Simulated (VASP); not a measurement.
# Tl2Se (P1) in VASP: single point with PBE

Aim: the single point of Tl2Se with PBE.

All numbers are computed with VASP 6.6.1; they aren't measurements. Logs are shortened: lines on timing, memory, paths and dates and some standing lists are left out, and cuts for length are marked.

### Step 1. The cell of the first run

The typed cell holds 3 atoms: a = 4.254 Å, b = 4.421 Å, c = 6.723 Å, α = 71.20°, β = 88.49°, γ = 60.79°.

The cell was generated, and may not be a known phase.

### Step 2. Single point, PBE

File INCAR:

```
  PREC = Accurate
  ENCUT = 500
  EDIFF = 1E-6
  ISMEAR = 0
  SIGMA = 0.15
  LREAL = F
  LASPH = T
  NELM = 120
  ALGO = Normal
  ISIF = 2
  LWAVE = F
  LCHARG = F
  GGA = PE
  NBANDS = 23
  GGA_COMPAT = F
```

File KPOINTS:

```
regular mesh
0
Gamma
  4 3 3
```

File POSCAR:

```
Tl2Se
1.0
    4.2315735681      0.4208040396     -0.1095143543
    1.7699177399      4.0492334141      0.1435715073
    0.1369552801      2.0789489873      6.3924361385
Tl Se
2 1
Direct
    0.3720418715      0.6551863862      0.2046638954
    0.5331884603      0.3123535135      0.7728391542
    0.7779396181      0.8320619502      0.4852641304
```

Potentials or basis: VASP PAW PBE potentials, release 64 (Tl_d, Se).

Started as:

```
$ cat potpaw_PBE.64/Tl_d/POTCAR potpaw_PBE.64/Se/POTCAR > POTCAR
$ mpirun -np 1 vasp_std > vasp.out
```

OUTCAR:

```text
PREC = Accurate
   ENCUT = 500
   EDIFF = 1E-6
   ISMEAR = 0
   LREAL = F
   LASPH = T
   NELM = 120
   ISIF = 2
   GGA = PE

 ion  position               nearest neighbor table
   1  0.372  0.655  0.205-   3 3.05   3 3.07   3 3.10   2 3.57   2 3.59   2 3.71   2 3.82
   2  0.533  0.312  0.773-   3 3.08   3 3.10   3 3.12   1 3.57   1 3.59   1 3.71   1 3.82
   3  0.778  0.832  0.485-   1 3.05   1 3.07   2 3.08   1 3.10   2 3.10   2 3.12

  LATTYP: Found a triclinic cell.
 ALAT       =     4.2538552274
 B/A-ratio  =     1.8924801005
 C/A-ratio  =     1.0324654949
 COS(alpha) =     0.0026449978
 COS(beta)  =     0.4773137443
 COS(gamma) =     0.5504338232

  Lattice vectors:

 A1 = (   4.2315735681,   0.4208040396,  -0.1095143543)
 A2 = (   4.3685288482,   2.4997530269,   6.2829217842)
 A3 = (   2.4616558282,  -3.6284293745,  -0.2530858616)

Analysis of symmetry for initial positions (statically):
=====================================================================
 Subroutine PRICEL returns:
 Original cell was already a primitive cell.

 Routine SETGRP: Setting up the symmetry group for a
 triclinic supercell.

 Subroutine GETGRP returns: Found  1 space group operations
 (whereof  1 operations were pure point group operations)
 out of a pool of  2 trial point group operations.

The static configuration has the point symmetry C_1 .

Analysis of symmetry for dynamics (positions and initial velocities):
=====================================================================
 Subroutine PRICEL returns:
 Original cell was already a primitive cell.

 Routine SETGRP: Setting up the symmetry group for a
 triclinic supercell.

 Subroutine GETGRP returns: Found  1 space group operations
 (whereof  1 operations were pure point group operations)
 out of a pool of  2 trial point group operations.

The dynamic configuration has the point symmetry C_1 .

 Subroutine INISYM returns: Found  1 space group operations
 (whereof  1 operations are pure point group operations),
 and found     1 'primitive' translations

----------------------------------------------------------------------------------------

                                     Primitive cell

  volume of cell :     103.1740

  direct lattice vectors                    reciprocal lattice vectors
     4.231573568  0.420804040 -0.109514354     0.247988673 -0.109469645  0.030288679
     1.769917740  4.049233414  0.143571507    -0.028278802  0.262324396 -0.084707316
     0.136955280  2.078948987  6.392436138     0.004883639 -0.007767118  0.158856276

  length of vectors
     4.253855227  4.421483102  6.723393892     0.272762514  0.277108479  0.159121006

  position of ions in fractional coordinates (direct lattice)
     0.372041872  0.655186386  0.204663895
     0.533188460  0.312353513  0.772839154
     0.777939618  0.832061950  0.485264130

  ion indices of the primitive-cell ions
   primitive index   ion index
                 1           1
                 2           2
                 3           3

----------------------------------------------------------------------------------------

 KPOINTS: regular mesh

Automatic generation of k-mesh.
 Grid dimensions read from file:
 generate k-points for:    4    3    3

 Generating k-lattice:

  Cartesian coordinates                     Fractional coordinates (reciprocal lattice)
     0.061997168 -0.027367411  0.007572170     0.250000000  0.000000000  0.000000000
    -0.009426267  0.087441465 -0.028235772     0.000000000  0.333333333 -0.000000000
     0.001627880 -0.002589039  0.052952092    -0.000000000 -0.000000000  0.333333333

  Length of vectors
     0.068190629  0.092369493  0.053040335

  Shift w.r.t. Gamma in fractional coordinates (k-lattice)
     0.000000000  0.000000000  0.000000000

 Subroutine IBZKPT returns following result:
 ===========================================

 Found     19 irreducible k-points:

 Following reciprocal coordinates:
            Coordinates               Weight
  0.000000  0.000000  0.000000      1.000000
  0.250000  0.000000  0.000000      2.000000
  0.500000  0.000000  0.000000      1.000000
  0.000000  0.333333 -0.000000      2.000000
  0.250000  0.333333 -0.000000      2.000000
  0.500000  0.333333 -0.000000      2.000000
[... 11 lines left out ...]
  0.500000 -0.333333  0.333333      2.000000
 -0.250000 -0.333333  0.333333      2.000000
   k-points           NKPTS =     19   k-points in BZ     NKDIM =     19   number of bands    NBANDS=     23
   number of dos      NEDOS =    301   number of ions     NIONS =      3
   total plane-waves  NPLWV =  51200
   dimension x,y,z NGX =    32 NGY =   32 NGZ =   50
   dimension x,y,z NGXF=    64 NGYF=   64 NGZF=  100
   ions per type =               2   1
   NGX,Y,Z   is equivalent  to a cutoff of  12.51, 12.03, 12.36 a.u.
   NGXF,Y,Z  is equivalent  to a cutoff of  25.01, 24.06, 24.73 a.u.
 SYSTEM =  unknown system
   PREC   = accura    normal or accurate (medium, high low for compatibility)
   ISTART =      0    job   : 0-new  1-cont  2-samecut
   ICHARG =      2    charge: 1-file 2-atom 10-const
   ISPIN  =      1    spin polarized calculation?
   LNONCOLLINEAR =      F non collinear calculations
   LSORBIT =      F    spin-orbit coupling
   LASPH  =      T    aspherical Exc in radial PAW
   ENCUT  =  500.0 eV  36.75 Ry    6.06 a.u.   7.76  8.06 12.26*2*pi/ulx,y,z
   NELM   =    120;   NELMIN=  2; NELMDL= -5     # of ELM steps
   EDIFF  = 0.1E-05   stopping-criterion for ELM
   LREAL  =      F    real-space projection
   EDIFFG = 0.1E-04   stopping-criterion for IOM
   NSW    =      0    number of steps for IOM
   IBRION =     -1    ionic relax: 0-MD 1-quasi-New 2-CG
   NFREE  =      0    steps in history (QN), initial steepest desc. (CG)
   ISIF   =      2    stress and relaxation
   ISYM   =      2    0-nonsym 1-usesym 2-fastsym
   POTIM  = 0.5000    time-step for ionic-motion
   TEBEG  =    0.0;   TEEND  =   0.0 temperature during run
   PSTRESS=    0.0 pullay stress
   NELECT =      32.0000    total number of electrons
   NUPDOWN=      -1.0000    fix difference up-down
   EMIN   =  10.00;   EMAX   =-10.00  energy-range for DOS
   EFERMI =   0.00;   METHOD = LEGACY
   ISMEAR =     0;   SIGMA  =   0.15  broadening in eV -4-tet -1-fermi 0-gaus
   EFERMI_NEDOS =   21; number of points for ismear=-14 and -15
   IALGO  =     38    algorithm
   IMIX   =      4    mixing-type and parameters
     AMIX     =   0.40;   BMIX     =  1.00
     AMIX_MAG =   1.60;   BMIX_MAG =  1.00
  volume/ion in A,a.u.               =      34.39       232.08
  Fermi-wavevector in a.u.,A,eV,Ry     =   1.108157  2.094113 16.708123  1.228012
  Thomas-Fermi vector in A             =   2.244681
   LORBIT       =      0    0 simple, 1 ext, 2 COOP (PROOUT), +10 PAW based schemes
   GGA     = PE    functional components
   LHFCALC =     F    Hartree Fock is set to
   AEXX    =    0.0000 exact exchange contribution
   IVDW    =     0    specifies the selected vdW correction
   LEPSILON=     F    determine dielectric tensor
   LRPA    =     F    only Hartree local field effects (RPA)
 non-spin polarized calculation
 Gauss-broadening in eV      SIGMA  =   0.15
  energy-cutoff  :      500.00
  volume of cell :      103.17
 maximum number of plane-waves:      2633
   NGX = 15   NGY = 17   NGZ = 25

 number of electron      32.0000001 magnetization

 Free energy of the ion-electron system (eV)
  ---------------------------------------------------
  ext. energy  EPLUGINS =         0.00000000
  ---------------------------------------------------
  free energy    TOTEN  =        -9.03613533 eV

  energy without entropy =       -9.03252114  energy(sigma->0) =       -9.03432824

 E-fermi :   3.8681     XC(G=0):  -8.6782

 val. band max:        3.7884861464   @ k =   0.5000   0.0000   0.0000
 cond. band min:       3.9495750107   @ k =   0.0000   0.0000   0.0000
 fundamental gap:      0.1610888643
 Fermi energy:         3.8680838880

 k-point     1 :       0.0000    0.0000    0.0000
  band No.  band energies     occupation
      1      -9.0707      2.00000
      2      -7.6909      2.00000
      3      -7.6542      2.00000
      4      -7.6426      2.00000
      5      -7.6373      2.00000
      6      -7.6245      2.00000
[... 15 lines left out ...]
     22      10.6100      0.00000
     23      11.0608      0.00000

 k-point     2 :       0.2500    0.0000    0.0000
  band No.  band energies     occupation
      1      -8.9798      2.00000
      2      -7.6863      2.00000
      3      -7.6458      2.00000
      4      -7.6400      2.00000
      5      -7.6117      2.00000
      6      -7.6062      2.00000
[... 15 lines left out ...]
     22      10.0203      0.00000
     23      10.5389      0.00000

 k-point     3 :       0.5000    0.0000    0.0000
  band No.  band energies     occupation
      1      -8.9189      2.00000
      2      -7.6909      2.00000
      3      -7.6664      2.00000
      4      -7.6481      2.00000
      5      -7.6136      2.00000
      6      -7.5751      2.00000
[... 15 lines left out ...]
     22      10.2408      0.00000
     23      11.0159      0.00000

 k-point     4 :       0.0000    0.3333   -0.0000
  band No.  band energies     occupation
      1      -8.9617      2.00000
      2      -7.7284      2.00000
      3      -7.6843      2.00000
      4      -7.6376      2.00000
      5      -7.5946      2.00000
      6      -7.5700      2.00000
[... 15 lines left out ...]
     22       9.4581      0.00000
     23      10.2061      0.00000

 k-point     5 :       0.2500    0.3333   -0.0000
  band No.  band energies     occupation
      1      -8.9628      2.00000
      2      -7.6989      2.00000
      3      -7.6501      2.00000
      4      -7.6318      2.00000
      5      -7.6188      2.00000
      6      -7.5920      2.00000
[... 304 lines left out ...]
 k-point    17 :       0.2500   -0.3333    0.3333
  band No.  band energies     occupation
      1      -8.9248      2.00000
      2      -7.7251      2.00000
      3      -7.6755      2.00000
      4      -7.6230      2.00000
      5      -7.5884      2.00000
      6      -7.5665      2.00000
[... 15 lines left out ...]
     22      10.1326      0.00000
     23      11.1662      0.00000

 k-point    18 :       0.5000   -0.3333    0.3333
  band No.  band energies     occupation
      1      -8.9208      2.00000
      2      -7.7270      2.00000
      3      -7.6875      2.00000
      4      -7.6292      2.00000
      5      -7.5853      2.00000
      6      -7.5796      2.00000
[... 15 lines left out ...]
     22       9.9886      0.00000
     23      10.5768      0.00000

 k-point    19 :      -0.2500   -0.3333    0.3333
  band No.  band energies     occupation
      1      -8.9617      2.00000
      2      -7.7325      2.00000
      3      -7.6959      2.00000
      4      -7.6323      2.00000
      5      -7.6002      2.00000
      6      -7.5719      2.00000
[... 15 lines left out ...]
     22       9.5025      0.00000
     23      10.4670      0.00000

------------------------ aborting loop because EDIFF is reached ----------------------------------------

  FORCE on cell =-STRESS in cart. coord.  units (eV):
  Direction    XX          YY          ZZ          XY          YZ          ZX
  --------------------------------------------------------------------------------------
  -------------------------------------------------------------------------------------
  Total       -0.0348918     -0.2616243      0.1434522      0.1284886     -0.0124306      0.0273131
  in kB       -0.5418301     -4.0627339      2.2276526      1.9952840     -0.1930328      0.4241425
  external PRESSURE =      -0.7923038 kB  Pullay stress =       0.0000000 kB

 VOLUME and BASIS-vectors are now :
 -----------------------------------------------------------------------------
  energy-cutoff  :      500.00
  volume of cell :      103.17
      direct lattice vectors                 reciprocal lattice vectors
     4.231573568  0.420804040 -0.109514354     0.247988673 -0.109469645  0.030288679
     1.769917740  4.049233414  0.143571507    -0.028278802  0.262324396 -0.084707316
     0.136955280  2.078948987  6.392436138     0.004883639 -0.007767118  0.158856276

 POSITION                                       TOTAL-FORCE (eV/Angst)
 -----------------------------------------------------------------------------------
      2.76198      3.23505      1.36162         0.025830      0.055773      0.059577
      2.91491      3.09585      4.92678        -0.009117     -0.007351     -0.051837
      4.83105      4.70541      3.13628        -0.016714     -0.048422     -0.007741
 -----------------------------------------------------------------------------------
    total drift:                               -0.000227     -0.000058     -0.000464

  FREE ENERGIE OF THE ION-ELECTRON SYSTEM (eV)
  ---------------------------------------------------
  free  energy   TOTEN  =        -9.0361353339 eV

  energy  without entropy=       -9.0325211418  energy(sigma->0) =       -9.03432824
```

Wall time 41 s (1 thread of Intel Xeon 8481C, shared host); peak memory 0.23 GiB.

Results:

- Free energy: -9.0361 eV
- Pressure: -0.1 GPa
- Largest force: 0.086 eV/Å
- Band gap on the k mesh: zero (bands 16 and 17 overlap by 0.16 eV)

Forces in eV/Å, atoms in the order of the input:
```
Tl   0.026  0.056  0.060
Tl  -0.009 -0.007 -0.052
Se  -0.017 -0.048 -0.008
```

Stress tensor (GPa, compression positive):
```
-0.05  0.20  0.04
 0.20 -0.41 -0.02
 0.04 -0.02  0.22
```

Levels at points of the mesh, in eV from the Fermi level:
```tsv
k point	band 12	band 13	band 14	band 15	band 16	band 17	band 18	band 19	band 20	band 21
(0.00, 0.00, 0.00)	-6.61	-5.91	-1.55	-1.34	0.08	0.27	3.66	4.27	4.36	4.39
(0.50, 0.00, 0.00)	-6.79	-4.77	-2.94	-2.19	-2.04	-0.08	1.98	2.25	3.29	6.04
```

Caveat: the k points lie up to 0.52 Å⁻¹ apart; spin-orbit coupling is left out, which moves the levels of the heavy elements.

The gap in the log of VASP goes by the Fermi energy; the results here count the filled bands.